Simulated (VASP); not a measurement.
# Ce (Fm-3m) in VASP: a series of runs

Ce is run at these levels: PBE; tasks: single point.

Program: VASP 6.6.1. These are calculated values, not measurements. Logs are shortened: lines on timing, memory, paths and dates and some standing lists are left out, and cuts for length are marked.

### Step 1. The cell of the first run

The structure is cubic, space group Fm-3m (No. 225). The conventional cell has a = 4.736 Å, b = 4.736 Å, c = 4.736 Å, α = 90.00°, β = 90.00°, γ = 90.00°. Ce (site symmetry m-3m) has 12 Ce at 3.35 Å within 4.4 Å.

### Step 2. Single point, PBE, collinear spin, ferromagnetic start

Input file INCAR:

```
  PREC = Accurate
  ENCUT = 500
  EDIFF = 1E-6
  ISMEAR = 0
  SIGMA = 0.03
  LREAL = False
  LASPH = True
  NELM = 200
  ALGO = Normal
  ISIF = 2
  LWAVE = False
  LCHARG = True
  ISPIN = 2
  MAGMOM = 1
  LORBIT = 11
  LMAXMIX = 6
  GGA = PE
  LELF = True
  LVHAR = True
  NBANDS = 16
  GGA_COMPAT = False
```

Input file KPOINTS:

```
Automatic mesh
0
Gamma
  11 11 11
```

Input file POSCAR:

```
Ce
1.0
    0.0000000000      2.3680617045      2.3680617045
    2.3680617045      0.0000000000      2.3680617045
    2.3680617045      2.3680617045      0.0000000000
Ce
1
Direct
    0.0000000000      0.0000000000      0.0000000000
```

Potentials or basis: VASP PAW PBE potentials, release 64 (Ce).

Run with:

```
$ cat potpaw_PBE.64/Ce/POTCAR > POTCAR
$ mpirun -np 1 vasp_std > vasp.out
```

OUTCAR:

```text
PREC = Accurate
   ENCUT = 500
   EDIFF = 1E-6
   ISMEAR = 0
   LREAL = False
   LASPH = True
   NELM = 200
   ISIF = 2
   ISPIN = 2
   LORBIT = 11
   GGA = PE

 ion  position               nearest neighbor table
   1  0.000  0.000  0.000-

  LATTYP: Found a face centered cubic cell.
 ALAT       =     4.7361234090

  Lattice vectors:

 A1 = (   0.0000000000,   2.3680617045,   2.3680617045)
 A2 = (   2.3680617045,   0.0000000000,   2.3680617045)
 A3 = (   2.3680617045,   2.3680617045,   0.0000000000)

Analysis of symmetry for initial positions (statically):
=====================================================================
 Subroutine PRICEL returns:
 Original cell was already a primitive cell.

 Routine SETGRP: Setting up the symmetry group for a
 face centered cubic supercell.

 Subroutine GETGRP returns: Found 48 space group operations
 (whereof 48 operations were pure point group operations)
 out of a pool of 48 trial point group operations.

The static configuration has the point symmetry O_h .

Analysis of symmetry for dynamics (positions and initial velocities):
=====================================================================
 Subroutine PRICEL returns:
 Original cell was already a primitive cell.

 Routine SETGRP: Setting up the symmetry group for a
 face centered cubic supercell.

 Subroutine GETGRP returns: Found 48 space group operations
 (whereof 48 operations were pure point group operations)
 out of a pool of 48 trial point group operations.

The dynamic configuration has the point symmetry O_h .

Analysis of structural, dynamic, and magnetic symmetry:
=====================================================================
 Subroutine PRICEL returns:
 Original cell was already a primitive cell.

 Routine SETGRP: Setting up the symmetry group for a
 face centered cubic supercell.

 Subroutine GETGRP returns: Found 48 space group operations
 (whereof 48 operations were pure point group operations)
 out of a pool of 48 trial point group operations.

The overall configuration has the point symmetry O_h .

 Subroutine INISYM returns: Found 48 space group operations
 (whereof 48 operations are pure point group operations),
 and found     1 'primitive' translations

----------------------------------------------------------------------------------------

                                     Primitive cell

  volume of cell :      26.5588

[... 102 lines left out ...]
   EFERMI_NEDOS =   21; number of points for ismear=-14 and -15
   IALGO  =     38    algorithm
   IMIX   =      4    mixing-type and parameters
     AMIX     =   0.40;   BMIX     =  1.00
     AMIX_MAG =   1.60;   BMIX_MAG =  1.00
  volume/ion in A,a.u.               =      26.56       179.23
  Fermi-wavevector in a.u.,A,eV,Ry     =   1.256220  2.373911 21.471187  1.578088
  Thomas-Fermi vector in A             =   2.389938
   LORBIT       =     11    0 simple, 1 ext, 2 COOP (PROOUT), +10 PAW based schemes
   GGA     = PE    functional components
   LHFCALC =     F    Hartree Fock is set to
   AEXX    =    0.0000 exact exchange contribution
   IVDW    =     0    specifies the selected vdW correction
   LEPSILON=     F    determine dielectric tensor
   LRPA    =     F    only Hartree local field effects (RPA)
 spin polarized calculation
 Gauss-broadening in eV      SIGMA  =   0.03
  energy-cutoff  :      500.00
  volume of cell :       26.56
 maximum number of plane-waves:       686
   NGX = 13   NGY = 13   NGZ = 13

 number of electron      12.0000000 magnetization      -0.0005394

 number of electron      12.0000000 magnetization       0.0000029

 Free energy of the ion-electron system (eV)
  ---------------------------------------------------
  ext. energy  EPLUGINS =         0.00000000
  ---------------------------------------------------
  free energy    TOTEN  =        -5.93758502 eV

  energy without entropy =       -5.93700397  energy(sigma->0) =       -5.93729450

 E-fermi :   9.3186     XC(G=0): -11.2742

 val. band max:        9.3036504530   @ k =  -0.2727   0.4545   0.1818
 cond. band min:       9.3296926423   @ k =   0.3636   0.0000   0.0000
 fundamental gap:      0.0260421893
 Fermi energy:         9.3185555111

 spin component 1

 k-point     1 :       0.0000    0.0000    0.0000
  band No.  band energies     occupation
      1     -25.3965      1.00000
      2      -6.5772      1.00000
      3      -6.5772      1.00000
      4      -6.5772      1.00000
      5       6.4870      1.00000
      6       9.1485      1.00000
[... 435 lines left out ...]
      5       8.8337      1.00000
      6       8.8678      1.00000
[... 8 lines left out ...]
     15      12.8713      0.00000
     16      13.0927      0.00000

 [... further k-points ...]

 spin component 2

 k-point     1 :       0.0000    0.0000    0.0000
  band No.  band energies     occupation
      1     -25.3966      1.00000
      2      -6.5774      1.00000
      3      -6.5774      1.00000
      4      -6.5774      1.00000
      5       6.4871      1.00000
      6       9.1486      1.00000
[... 435 lines left out ...]
      5       8.8337      1.00000
      6       8.8678      1.00000
[... 8 lines left out ...]
     15      12.8713      0.00000
     16      13.0925      0.00000

 [... further k-points ...]

------------------------ aborting loop because EDIFF is reached ----------------------------------------

  FORCE on cell =-STRESS in cart. coord.  units (eV):
  Direction    XX          YY          ZZ          XY          YZ          ZX
  --------------------------------------------------------------------------------------
  -------------------------------------------------------------------------------------
  Total       -0.0361532     -0.0361532     -0.0361532      0.0000000      0.0000000      0.0000000
  in kB       -2.1809657     -2.1809657     -2.1809657      0.0000000      0.0000000      0.0000000
  external PRESSURE =      -2.1809657 kB  Pullay stress =       0.0000000 kB

 VOLUME and BASIS-vectors are now :
 -----------------------------------------------------------------------------
  energy-cutoff  :      500.00
  volume of cell :       26.56
      direct lattice vectors                 reciprocal lattice vectors
     0.000000000  2.368061705  2.368061705    -0.211143147  0.211143147  0.211143147
     2.368061705  0.000000000  2.368061705     0.211143147 -0.211143147  0.211143147
     2.368061705  2.368061705  0.000000000     0.211143147  0.211143147 -0.211143147

 POSITION                                       TOTAL-FORCE (eV/Angst)
 -----------------------------------------------------------------------------------
      0.00000      0.00000      0.00000         0.000000      0.000000      0.000000
 -----------------------------------------------------------------------------------
    total drift:                                0.000000     -0.000000     -0.000000

  FREE ENERGIE OF THE ION-ELECTRON SYSTEM (eV)
  ---------------------------------------------------
  free  energy   TOTEN  =        -5.9375850247 eV

  energy  without entropy=       -5.9370039741  energy(sigma->0) =       -5.93729450

 total charge

# of ion       s       p       d       f       tot
--------------------------------------------------
    1        2.088   5.565   1.245   1.019   9.918

 magnetization (x)

# of ion       s       p       d       f       tot
--------------------------------------------------
    1       -0.000  -0.000  -0.000   0.000  -0.000
```

stdout:

```text
POSCAR found type information on POSCAR Ce
 POSCAR found :  1 types and       1 ions
 scaLAPACK will be used
 LDA part: xc-table for (Slater+PW92), standard interpolation
 POSCAR, INCAR and KPOINTS ok, starting setup
 FFT: planning ... GRIDC
 FFT: planning ... GRID_SOFT
 FFT: planning ... GRID
 WAVECAR not read
 entering main loop
```

Wall time 34 s (1 thread of Intel Xeon 8481C, shared host); peak memory 0.18 GiB.

What came out:

```yaml
Free_energy: -5.9376 eV
Pressure: -0.2 GPa
Band_gap_on_the_k_mesh: zero (filled and empty bands overlap)
Net_moment: 0.00 μB per cell
Valence_electrons_inside_the_program's_atomic_spheres: Ce 9.92
```

Levels at points of the mesh, in eV from the Fermi level:
Spin up:
```csv
k point,band 2,band 3,band 4,band 5,band 6,band 7,band 8,band 9,band 10,band 11
"(0.00, 0.00, 0.00)",-15.90,-15.90,-15.90,-2.83,-0.17,0.41,0.41,0.41,1.17,1.17
```
Spin down:
```tsv
k point	band 2	band 3	band 4	band 5	band 6	band 7	band 8	band 9	band 10	band 11
(0.00, 0.00, 0.00)	-15.90	-15.90	-15.90	-2.83	-0.17	0.41	0.41	0.41	1.17	1.17
```

Caveat: the magnetic or orbital state may not be the lowest; the moments typed at the start vanished in this run; spin-orbit coupling is left out, which moves the levels of the heavy elements; semilocal functionals describe open f shells poorly, which spoils levels, moments and volumes.

### Step 3. Single point, PBE, collinear spin, ferromagnetic start

Input file INCAR:

```
SYSTEM = Ce
ALGO     = Normal         ! electronic algorithm
EDIFF    = 1E-6           ! SCF threshold, eV
ENCUT    = 500            ! plane-wave cutoff, eV
GGA      = PE             ! functional
GGA_COMPAT= .FALSE.      
ISIF     = 2              ! what is computed and relaxed
ISMEAR   = 0              ! smearing method
ISPIN    = 2              ! spin polarisation
LASPH    = .TRUE.         ! aspherical terms in the spheres
LCHARG   = .FALSE.        ! write CHGCAR
LMAXMIX  = 6              ! l up to which the mixer works
LORBIT   = 11             ! projections on sites
LREAL    = .FALSE.        ! projectors in reciprocal space
LWAVE    = .FALSE.        ! write WAVECAR
MAGMOM   = 1              ! initial moments
NBANDS   = 16             ! bands
NELM     = 200            ! most SCF steps
PREC     = Accurate       ! precision mode
SIGMA    = 0.2            ! smearing width, eV
```

Input file KPOINTS:

```
k-points
0
G
  11 11 11
  0 0 0
```

POSCAR is that of step 2.

Potentials or basis: VASP PAW PBE potentials, release 64 (Ce).

Run with:

```
$ cat potpaw_PBE.64/Ce/POTCAR > POTCAR
$ mpirun -np 1 vasp_std > vasp.out
```

OUTCAR:

```text
SYSTEM = Ce
   EDIFF = 1E-6
   ENCUT = 500
   GGA = PE
   ISIF = 2
   ISMEAR = 0
   ISPIN = 2
   LASPH = .TRUE.
   LORBIT = 11
   LREAL = .FALSE.
   NELM = 200
   PREC = Accurate

 ion  position               nearest neighbor table
   1  0.000  0.000  0.000-

  LATTYP: Found a face centered cubic cell.
 ALAT       =     4.7361234090

  Lattice vectors:

 A1 = (   0.0000000000,   2.3680617045,   2.3680617045)
 A2 = (   2.3680617045,   0.0000000000,   2.3680617045)
 A3 = (   2.3680617045,   2.3680617045,   0.0000000000)

Analysis of symmetry for initial positions (statically):
=====================================================================
 Subroutine PRICEL returns:
 Original cell was already a primitive cell.

 Routine SETGRP: Setting up the symmetry group for a
 face centered cubic supercell.

 Subroutine GETGRP returns: Found 48 space group operations
 (whereof 48 operations were pure point group operations)
 out of a pool of 48 trial point group operations.

The static configuration has the point symmetry O_h .

Analysis of symmetry for dynamics (positions and initial velocities):
=====================================================================
 Subroutine PRICEL returns:
 Original cell was already a primitive cell.

 Routine SETGRP: Setting up the symmetry group for a
 face centered cubic supercell.

 Subroutine GETGRP returns: Found 48 space group operations
 (whereof 48 operations were pure point group operations)
 out of a pool of 48 trial point group operations.

The dynamic configuration has the point symmetry O_h .

Analysis of structural, dynamic, and magnetic symmetry:
=====================================================================
 Subroutine PRICEL returns:
 Original cell was already a primitive cell.

 Routine SETGRP: Setting up the symmetry group for a
 face centered cubic supercell.

 Subroutine GETGRP returns: Found 48 space group operations
 (whereof 48 operations were pure point group operations)
 out of a pool of 48 trial point group operations.

The overall configuration has the point symmetry O_h .

 Subroutine INISYM returns: Found 48 space group operations
 (whereof 48 operations are pure point group operations),
 and found     1 'primitive' translations

----------------------------------------------------------------------------------------

                                     Primitive cell

  volume of cell :      26.5588

  direct lattice vectors                    reciprocal lattice vectors
     0.000000000  2.368061705  2.368061705    -0.211143147  0.211143147  0.211143147
     2.368061705  0.000000000  2.368061705     0.211143147 -0.211143147  0.211143147
     2.368061705  2.368061705  0.000000000     0.211143147  0.211143147 -0.211143147

  length of vectors
     3.348944979  3.348944979  3.348944979     0.365710658  0.365710658  0.365710658

  position of ions in fractional coordinates (direct lattice)
     0.000000000  0.000000000  0.000000000

  ion indices of the primitive-cell ions
   primitive index   ion index
                 1           1

----------------------------------------------------------------------------------------

 KPOINTS: k-points

Automatic generation of k-mesh.
[... 55 lines left out ...]
   NGXF,Y,Z  is equivalent  to a cutoff of  23.83, 23.83, 23.83 a.u.
 SYSTEM =  Ce
   PREC   = accura    normal or accurate (medium, high low for compatibility)
   ISTART =      0    job   : 0-new  1-cont  2-samecut
   ICHARG =      2    charge: 1-file 2-atom 10-const
   ISPIN  =      2    spin polarized calculation?
   LNONCOLLINEAR =      F non collinear calculations
   LSORBIT =      F    spin-orbit coupling
   LASPH  =      T    aspherical Exc in radial PAW
   ENCUT  =  500.0 eV  36.75 Ry    6.06 a.u.   6.11  6.11  6.11*2*pi/ulx,y,z
   NELM   =    200;   NELMIN=  2; NELMDL= -5     # of ELM steps
   EDIFF  = 0.1E-05   stopping-criterion for ELM
   LREAL  =      F    real-space projection
   EDIFFG = 0.1E-04   stopping-criterion for IOM
   NSW    =      0    number of steps for IOM
   IBRION =     -1    ionic relax: 0-MD 1-quasi-New 2-CG
   NFREE  =      0    steps in history (QN), initial steepest desc. (CG)
   ISIF   =      2    stress and relaxation
   ISYM   =      2    0-nonsym 1-usesym 2-fastsym
   POTIM  = 0.5000    time-step for ionic-motion
   TEBEG  =    0.0;   TEEND  =   0.0 temperature during run
   PSTRESS=    0.0 pullay stress
   NELECT =      12.0000    total number of electrons
   NUPDOWN=      -1.0000    fix difference up-down
   EMIN   =  10.00;   EMAX   =-10.00  energy-range for DOS
   EFERMI =   0.00;   METHOD = LEGACY
   ISMEAR =     0;   SIGMA  =   0.20  broadening in eV -4-tet -1-fermi 0-gaus
   EFERMI_NEDOS =   21; number of points for ismear=-14 and -15
   IALGO  =     38    algorithm
   IMIX   =      4    mixing-type and parameters
     AMIX     =   0.40;   BMIX     =  1.00
     AMIX_MAG =   1.60;   BMIX_MAG =  1.00
  volume/ion in A,a.u.               =      26.56       179.23
  Fermi-wavevector in a.u.,A,eV,Ry     =   1.256220  2.373911 21.471187  1.578088
  Thomas-Fermi vector in A             =   2.389938
   LORBIT       =     11    0 simple, 1 ext, 2 COOP (PROOUT), +10 PAW based schemes
   GGA     = PE    functional components
   LHFCALC =     F    Hartree Fock is set to
   AEXX    =    0.0000 exact exchange contribution
   IVDW    =     0    specifies the selected vdW correction
   LEPSILON=     F    determine dielectric tensor
   LRPA    =     F    only Hartree local field effects (RPA)
 spin polarized calculation
 Gauss-broadening in eV      SIGMA  =   0.20
  energy-cutoff  :      500.00
  volume of cell :       26.56
 maximum number of plane-waves:       686
   NGX = 13   NGY = 13   NGZ = 13

 number of electron      11.9999999 magnetization       0.0354402

 number of electron      12.0000000 magnetization      -0.0000284

 Free energy of the ion-electron system (eV)
  ---------------------------------------------------
  ext. energy  EPLUGINS =         0.00000000
  ---------------------------------------------------
  free energy    TOTEN  =        -5.95553586 eV

  energy without entropy =       -5.90806848  energy(sigma->0) =       -5.93180217

 E-fermi :   9.3649     XC(G=0): -11.2730

 val. band max:        9.3589959289   @ k =   0.3636   0.0000   0.0000
 cond. band min:       9.4369763280   @ k =  -0.2727   0.2727   0.0000
 fundamental gap:      0.0779803991
 Fermi energy:         9.3649301000

 spin component 1

 k-point     1 :       0.0000    0.0000    0.0000
  band No.  band energies     occupation
      1     -25.3801      1.00000
      2      -6.5633      1.00000
      3      -6.5633      1.00000
      4      -6.5633      1.00000
      5       6.4892      1.00000
      6       9.1772      0.90782
[... 435 lines left out ...]
      5       8.8401      0.99990
      6       8.8848      0.99966
[... 8 lines left out ...]
     15      12.8807      0.00000
     16      13.1027      0.00000

 [... further k-points ...]

 spin component 2

 k-point     1 :       0.0000    0.0000    0.0000
  band No.  band energies     occupation
      1     -25.3801      1.00000
      2      -6.5634      1.00000
      3      -6.5634      1.00000
      4      -6.5634      1.00000
      5       6.4893      1.00000
      6       9.1774      0.90764
[... 435 lines left out ...]
      5       8.8401      0.99990
      6       8.8848      0.99966
[... 8 lines left out ...]
     15      12.8807      0.00000
     16      13.1026      0.00000

 [... further k-points ...]

------------------------ aborting loop because EDIFF is reached ----------------------------------------

  FORCE on cell =-STRESS in cart. coord.  units (eV):
  Direction    XX          YY          ZZ          XY          YZ          ZX
  --------------------------------------------------------------------------------------
  -------------------------------------------------------------------------------------
  Total        0.0037814      0.0037814      0.0037814     -0.0000000      0.0000000      0.0000000
  in kB        0.2281126      0.2281126      0.2281126     -0.0000000      0.0000000      0.0000000
  external PRESSURE =       0.2281126 kB  Pullay stress =       0.0000000 kB

 VOLUME and BASIS-vectors are now :
 -----------------------------------------------------------------------------
  energy-cutoff  :      500.00
  volume of cell :       26.56
      direct lattice vectors                 reciprocal lattice vectors
     0.000000000  2.368061705  2.368061705    -0.211143147  0.211143147  0.211143147
     2.368061705  0.000000000  2.368061705     0.211143147 -0.211143147  0.211143147
     2.368061705  2.368061705  0.000000000     0.211143147  0.211143147 -0.211143147

 POSITION                                       TOTAL-FORCE (eV/Angst)
 -----------------------------------------------------------------------------------
      0.00000      0.00000      0.00000         0.000000      0.000000      0.000000
 -----------------------------------------------------------------------------------
    total drift:                                0.000000     -0.000000     -0.000000

  FREE ENERGIE OF THE ION-ELECTRON SYSTEM (eV)
  ---------------------------------------------------
  free  energy   TOTEN  =        -5.9555358564 eV

  energy  without entropy=       -5.9080684795  energy(sigma->0) =       -5.93180217

 total charge

# of ion       s       p       d       f       tot
--------------------------------------------------
    1        2.088   5.565   1.243   1.025   9.920

 magnetization (x)

# of ion       s       p       d       f       tot
--------------------------------------------------
    1       -0.000  -0.000  -0.000   0.000   0.000
```

It took 34 s on 1 thread of Intel Xeon 8481C, shared host; peak memory 0.18 GiB.

What came out:

* Free energy: -5.9555 eV
* Pressure: 0.0 GPa
* Band gap on the k mesh: zero (filled and empty bands overlap)
* Net moment: 0.00 μB per cell
* Valence electrons inside the program's atomic spheres: Ce 9.92

Caveat: the magnetic or orbital state may not be the lowest; the moments typed at the start vanished in this run; spin-orbit coupling is left out, which moves the levels of the heavy elements; semilocal functionals describe open f shells poorly, which spoils levels, moments and volumes.

(Part 1 of 2 ends here.)

The gap in the log of VASP goes by the Fermi energy; the results here count the filled bands.